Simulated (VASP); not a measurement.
Wanted: the native input for a VASP 6.6.1 run.

```
Task                    : density of states
Functional              : PBE
Potentials or basis     : VASP PAW PBE potentials, release 64 (Y_sv)
Cutoff                  : 520 eV
k mesh                  : 12 × 12 × 12
Occupations             : fermi-dirac, width 0.03 eV
Spin                    : no spin polarisation
Dipole correction       : no
k mesh for the DOS      : 18 × 18 × 18
Occupations for the DOS : tetrahedron
Further INCAR settings  : ALGO = Normal; EDIFF = 1e-06
```

Crystal: Y.

```
Y
1.0
     0.00000    2.53192    2.53192
     2.53192    0.00000    2.53192
     2.53192    2.53192    0.00000
Y
1
Direct
  0.00000 0.00000 0.00000
```

The input as run:

POSCAR

```
Y
1.0
    0.0000000000      2.5319227269      2.5319227269
    2.5319227269      0.0000000000      2.5319227269
    2.5319227269      2.5319227269      0.0000000000
Y
1
Direct
    0.0000000000      0.0000000000      0.0000000000
```

INCAR.step1

```
SYSTEM = Y
  PREC = Accurate
  ENCUT = 520
  EDIFF = 1E-6
  ISMEAR = -1
  SIGMA = 0.03
  LREAL = .FALSE.
  LASPH = .TRUE.
  NELM = 80
  ALGO = Normal
  ISIF = 2
  LWAVE = .FALSE.
  LCHARG = .TRUE.
  LMAXMIX = 4
  GGA = PE
  NBANDS = 12
```

KPOINTS.step1

```
Automatic mesh
0
G
  12 12 12
  0 0 0
```

INCAR.step2

```
SYSTEM = Y
  PREC = Accurate
  ENCUT = 520
  EDIFF = 1E-6
  ISMEAR = -5
  SIGMA = 0.03
  LREAL = .FALSE.
  LASPH = .TRUE.
  NELM = 80
  ALGO = Normal
  ISIF = 2
  LWAVE = .FALSE.
  LCHARG = .FALSE.
  LMAXMIX = 4
  GGA = PE
  LORBIT = 11
  NEDOS = 2001
  ICHARG = 11
```

KPOINTS.step2

```
Automatic mesh
0
G
  18 18 18
  0 0 0
```

Potentials or basis: VASP PAW PBE potentials, release 64 (Y_sv).

Command:

```console
$ cat potpaw_PBE.64/Y_sv/POTCAR > POTCAR
$ cp INCAR.step1 INCAR
$ cp KPOINTS.step1 KPOINTS
$ mpirun -np 1 vasp_std > vasp.out
$ cp INCAR.step2 INCAR
$ cp KPOINTS.step2 KPOINTS
$ mpirun -np 1 vasp_std > vasp.out
```

Results of the run:

```yaml
Valence_electrons_inside_the_program's_atomic_spheres: Y 9.44
```

Wall time 25 s on 1 thread of Intel(R) Xeon(R) 6975P-C (Granite Rapids) (shared host), peak memory 0.21 GiB.
